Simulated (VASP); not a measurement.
# Sn (Fd-3m) in VASP: notebook, part 2 of 2

VASP 6.6.1.

## (4) Single point, LDA

Input file INCAR:

```
SYSTEM = Sn
ALGO = Normal
EDIFF = 1E-6
ENCUT = 500
GGA_COMPAT = .FALSE.
ISIF = 2
ISMEAR = 1
LASPH = .TRUE.
LCHARG = .FALSE.
LREAL = .FALSE.
LWAVE = .FALSE.
NBANDS = 21
NELM = 120
PREC = Accurate
SIGMA = 0.05
```

Input file KPOINTS:

```
k-points
0
G
  13 13 13
  0 0 0
```

Input file POSCAR:

```
Sn
1.0
    0.0000000000      3.2376710680      3.2376710680
    3.2376710680      0.0000000000      3.2376710680
    3.2376710680      3.2376710680      0.0000000000
Sn
2
Direct
    0.0000000000      0.0000000000      0.0000000000
    0.2500000000      0.2500000000      0.2500000000
```

Potentials or basis: VASP PAW LDA potentials, release 64 (Sn_d).

The run is started by

```
cat potpaw_LDA.64/Sn_d/POTCAR > POTCAR
mpirun -np 1 vasp_std > vasp.out
```

OUTCAR:

```text
SYSTEM = Sn
   EDIFF = 1E-6
   ENCUT = 500
   ISIF = 2
   ISMEAR = 1
   LASPH = .TRUE.
   LREAL = .FALSE.
   NELM = 120
   PREC = Accurate

 ion  position               nearest neighbor table
   1  0.000  0.000  0.000-   2 2.80   2 2.80   2 2.80   2 2.80
   2  0.250  0.250  0.250-   1 2.80   1 2.80   1 2.80   1 2.80

  LATTYP: Found a face centered cubic cell.
 ALAT       =     6.4753421360

  Lattice vectors:

 A1 = (   0.0000000000,   3.2376710680,   3.2376710680)
 A2 = (   3.2376710680,   0.0000000000,   3.2376710680)
 A3 = (   3.2376710680,   3.2376710680,   0.0000000000)

Analysis of symmetry for initial positions (statically):
=====================================================================
 Subroutine PRICEL returns:
 Original cell was already a primitive cell.

 Routine SETGRP: Setting up the symmetry group for a
 face centered cubic supercell.

 Subroutine GETGRP returns: Found 48 space group operations
 (whereof 24 operations were pure point group operations)
 out of a pool of 48 trial point group operations.

The static configuration has the point symmetry T_d .
 The point group associated with its full space group is O_h .

Analysis of symmetry for dynamics (positions and initial velocities):
=====================================================================
 Subroutine PRICEL returns:
 Original cell was already a primitive cell.

 Routine SETGRP: Setting up the symmetry group for a
 face centered cubic supercell.

 Subroutine GETGRP returns: Found 48 space group operations
 (whereof 24 operations were pure point group operations)
 out of a pool of 48 trial point group operations.

The dynamic configuration has the point symmetry T_d .
 The point group associated with its full space group is O_h .

 Subroutine INISYM returns: Found 48 space group operations
 (whereof 24 operations are pure point group operations),
 and found     1 'primitive' translations

----------------------------------------------------------------------------------------

                                     Primitive cell

  volume of cell :      67.8779

  direct lattice vectors                    reciprocal lattice vectors
     0.000000000  3.237671068  3.237671068    -0.154431994  0.154431994  0.154431994
     3.237671068  0.000000000  3.237671068     0.154431994 -0.154431994  0.154431994
     3.237671068  3.237671068  0.000000000     0.154431994  0.154431994 -0.154431994

  length of vectors
     4.578758335  4.578758335  4.578758335     0.267484060  0.267484060  0.267484060

  position of ions in fractional coordinates (direct lattice)
     0.000000000  0.000000000  0.000000000
     0.250000000  0.250000000  0.250000000

  ion indices of the primitive-cell ions
   primitive index   ion index
                 1           1
                 2           2

----------------------------------------------------------------------------------------

 KPOINTS: k-points

Automatic generation of k-mesh.
 Grid dimensions read from file:
 generate k-points for:   13   13   13

 Generating k-lattice:

  Cartesian coordinates                     Fractional coordinates (reciprocal lattice)
    -0.011879384  0.011879384  0.011879384     0.076923077  0.000000000  0.000000000
     0.011879384 -0.011879384  0.011879384     0.000000000  0.076923077  0.000000000
     0.011879384  0.011879384 -0.011879384     0.000000000  0.000000000  0.076923077

  Length of vectors
     0.020575697  0.020575697  0.020575697

  Shift w.r.t. Gamma in fractional coordinates (k-lattice)
     0.000000000  0.000000000  0.000000000

 Subroutine IBZKPT returns following result:
 ===========================================

 Found     84 irreducible k-points:

 Following reciprocal coordinates:
            Coordinates               Weight
  0.000000  0.000000  0.000000      1.000000
  0.076923  0.000000  0.000000      8.000000
  0.153846  0.000000  0.000000      8.000000
  0.230769  0.000000  0.000000      8.000000
  0.307692  0.000000  0.000000      8.000000
  0.384615  0.000000  0.000000      8.000000
[... 16 lines left out ...]
  0.384615  0.153846  0.000000     24.000000
  0.461538  0.153846  0.000000     24.000000
 [... further k-points ...]
   k-points           NKPTS =     84   k-points in BZ     NKDIM =     84   number of bands    NBANDS=     21
   number of dos      NEDOS =    301   number of ions     NIONS =      2
   total plane-waves  NPLWV =  46656
   dimension x,y,z NGX =    36 NGY =   36 NGZ =   36
   dimension x,y,z NGXF=    72 NGYF=   72 NGZF=   72
   ions per type =               2
   NGX,Y,Z   is equivalent  to a cutoff of  13.07, 13.07, 13.07 a.u.
   NGXF,Y,Z  is equivalent  to a cutoff of  26.14, 26.14, 26.14 a.u.
 SYSTEM =  Sn
   PREC   = accura    normal or accurate (medium, high low for compatibility)
   ISTART =      0    job   : 0-new  1-cont  2-samecut
   ICHARG =      2    charge: 1-file 2-atom 10-const
   ISPIN  =      1    spin polarized calculation?
   LNONCOLLINEAR =      F non collinear calculations
   LSORBIT =      F    spin-orbit coupling
   LASPH  =      T    aspherical Exc in radial PAW
   ENCUT  =  500.0 eV  36.75 Ry    6.06 a.u.   8.35  8.35  8.35*2*pi/ulx,y,z
   NELM   =    120;   NELMIN=  2; NELMDL= -5     # of ELM steps
   EDIFF  = 0.1E-05   stopping-criterion for ELM
   LREAL  =      F    real-space projection
   EDIFFG = 0.1E-04   stopping-criterion for IOM
   NSW    =      0    number of steps for IOM
   IBRION =     -1    ionic relax: 0-MD 1-quasi-New 2-CG
   NFREE  =      0    steps in history (QN), initial steepest desc. (CG)
   ISIF   =      2    stress and relaxation
   ISYM   =      2    0-nonsym 1-usesym 2-fastsym
   POTIM  = 0.5000    time-step for ionic-motion
   TEBEG  =    0.0;   TEEND  =   0.0 temperature during run
   PSTRESS=    0.0 pullay stress
   NELECT =      28.0000    total number of electrons
   NUPDOWN=      -1.0000    fix difference up-down
   EMIN   =  10.00;   EMAX   =-10.00  energy-range for DOS
   EFERMI =   0.00;   METHOD = LEGACY
   ISMEAR =     1;   SIGMA  =   0.05  broadening in eV -4-tet -1-fermi 0-gaus
   EFERMI_NEDOS =   21; number of points for ismear=-14 and -15
   IALGO  =     38    algorithm
   IMIX   =      4    mixing-type and parameters
     AMIX     =   0.40;   BMIX     =  1.00
     AMIX_MAG =   1.60;   BMIX_MAG =  1.00
  volume/ion in A,a.u.               =      33.94       229.03
  Fermi-wavevector in a.u.,A,eV,Ry     =   1.218666  2.302945 20.206658  1.485147
  Thomas-Fermi vector in A             =   2.353945
   LORBIT       =      0    0 simple, 1 ext, 2 COOP (PROOUT), +10 PAW based schemes
   GGA     = CA    functional components
   LHFCALC =     F    Hartree Fock is set to
   AEXX    =    0.0000 exact exchange contribution
   IVDW    =     0    specifies the selected vdW correction
   LEPSILON=     F    determine dielectric tensor
   LRPA    =     F    only Hartree local field effects (RPA)
 non-spin polarized calculation
 Methfessel and Paxton  Order N= 1 SIGMA  =   0.05
  energy-cutoff  :      500.00
  volume of cell :       67.88
 maximum number of plane-waves:      1759
 NGX is ok and might be reduce to    36

 number of electron      28.0000006 magnetization

 Free energy of the ion-electron system (eV)
  ---------------------------------------------------
  ext. energy  EPLUGINS =         0.00000000
  ---------------------------------------------------
  free energy    TOTEN  =        -8.94241435 eV

  energy without entropy =       -8.94227067  energy(sigma->0) =       -8.94236646

 E-fermi :   5.4114     XC(G=0):  -9.2227

 val. band max:        5.3987148145   @ k =   0.0769   0.0000   0.0000
 cond. band min:       5.4328618997   @ k =   0.3846   0.0000   0.0000
 fundamental gap:      0.0341470853
 Fermi energy:         5.4113784273

 k-point     1 :       0.0000    0.0000    0.0000
  band No.  band energies     occupation
      1     -16.1909      2.00000
      2     -16.1909      2.00000
      3     -16.1909      2.00000
      4     -16.1284      2.00000
      5     -16.1284      2.00000
      6     -15.8108      2.00000
[... 13 lines left out ...]
     20      13.4927      0.00000
     21      13.4927      0.00000
[... 529 lines left out ...]
 k-point    24 :       0.4615    0.1538    0.0000
  band No.  band energies     occupation
      1     -16.2478      2.00000
      2     -16.2307      2.00000
      3     -16.1446      2.00000
      4     -16.0554      2.00000
      5     -16.0375      2.00000
      6     -15.9215      2.00000
[... 13 lines left out ...]
     20      14.3082      0.00000
     21      14.5149      0.00000

 [... further k-points ...]

------------------------ aborting loop because EDIFF is reached ----------------------------------------

  FORCE on cell =-STRESS in cart. coord.  units (eV):
  Direction    XX          YY          ZZ          XY          YZ          ZX
  --------------------------------------------------------------------------------------
  -------------------------------------------------------------------------------------
  Total       -0.0025486     -0.0025486     -0.0025486      0.0000000      0.0000000      0.0000000
  in kB       -0.0601565     -0.0601565     -0.0601565      0.0000000      0.0000000      0.0000000
  external PRESSURE =      -0.0601565 kB  Pullay stress =       0.0000000 kB

 VOLUME and BASIS-vectors are now :
 -----------------------------------------------------------------------------
  energy-cutoff  :      500.00
  volume of cell :       67.88
      direct lattice vectors                 reciprocal lattice vectors
     0.000000000  3.237671068  3.237671068    -0.154431994  0.154431994  0.154431994
     3.237671068  0.000000000  3.237671068     0.154431994 -0.154431994  0.154431994
     3.237671068  3.237671068  0.000000000     0.154431994  0.154431994 -0.154431994

 POSITION                                       TOTAL-FORCE (eV/Angst)
 -----------------------------------------------------------------------------------
      0.00000      0.00000      0.00000         0.000000      0.000000     -0.000000
      1.61884      1.61884      1.61884        -0.000000     -0.000000      0.000000
 -----------------------------------------------------------------------------------
    total drift:                                0.000000      0.000000      0.000000

  FREE ENERGIE OF THE ION-ELECTRON SYSTEM (eV)
  ---------------------------------------------------
  free  energy   TOTEN  =        -8.9424143511 eV

  energy  without entropy=       -8.9422706708  energy(sigma->0) =       -8.94236646
```

OSZICAR:

```text
N       E                     dE             d eps       ncg     rms          rms(c)
DAV:   1     0.227064168031E+03    0.22706E+03   -0.14188E+04  3576   0.188E+03
DAV:   2     0.165035804516E+02   -0.21056E+03   -0.20610E+03  3558   0.444E+02
DAV:   3    -0.819869235339E+01   -0.24702E+02   -0.24566E+02  4103   0.141E+02
DAV:   4    -0.903731452243E+01   -0.83862E+00   -0.83791E+00  4023   0.292E+01
DAV:   5    -0.907144527433E+01   -0.34131E-01   -0.34130E-01  5298   0.549E+00    0.333E+00
DAV:   6    -0.898444493881E+01    0.87000E-01   -0.38812E-02  4491   0.221E+00    0.188E+00
DAV:   7    -0.894173869235E+01    0.42706E-01   -0.60882E-02  3823   0.213E+00    0.144E-01
DAV:   8    -0.894231723518E+01   -0.57854E-03   -0.53021E-03  4061   0.773E-01    0.570E-02
DAV:   9    -0.894241666029E+01   -0.99425E-04   -0.17013E-04  4703   0.918E-02    0.161E-02
DAV:  10    -0.894241381261E+01    0.28477E-05   -0.14390E-05  4729   0.387E-02    0.392E-03
DAV:  11    -0.894241435109E+01   -0.53848E-06   -0.11237E-06  3185   0.710E-03
   1 F= -.89424144E+01 E0= -.89423665E+01  d E =-.143680E-03
```

stdout:

```text
POSCAR found type information on POSCAR Sn
 POSCAR found :  1 types and       2 ions
 scaLAPACK will be used
 LDA part: xc-table for (Slater(with rela. corr.)+CA(PZ))
 , standard interpolation
 POSCAR, INCAR and KPOINTS ok, starting setup
 FFT: planning ... GRIDC
 FFT: planning ... GRID_SOFT
 FFT: planning ... GRID
 WAVECAR not read
 entering main loop
```

Run time: 54 s. Hardware: 1 thread of Intel Xeon 8481C, shared host; peak memory 0.23 GiB.

Results:

| Item | Value |
| --- | --- |
| Free energy | -8.9424 eV |
| Pressure | 0.0 GPa |
| Band gap on the k mesh | zero (bands 14 and 15 overlap by 0.16 eV) |

Levels at points of the mesh, in eV from the Fermi level:
| k point | band 12 | band 13 | band 14 | band 15 | band 16 | band 17 |
| --- | --- | --- | --- | --- | --- | --- |
| (0.00, 0.00, 0.00) | -0.73 | 0.11 | 0.11 | 0.11 | 2.17 | 2.17 |

Caveat: spin-orbit coupling is left out, which moves the levels of the heavy elements.

The gap in the log of VASP goes by the Fermi energy; the results here count the filled bands.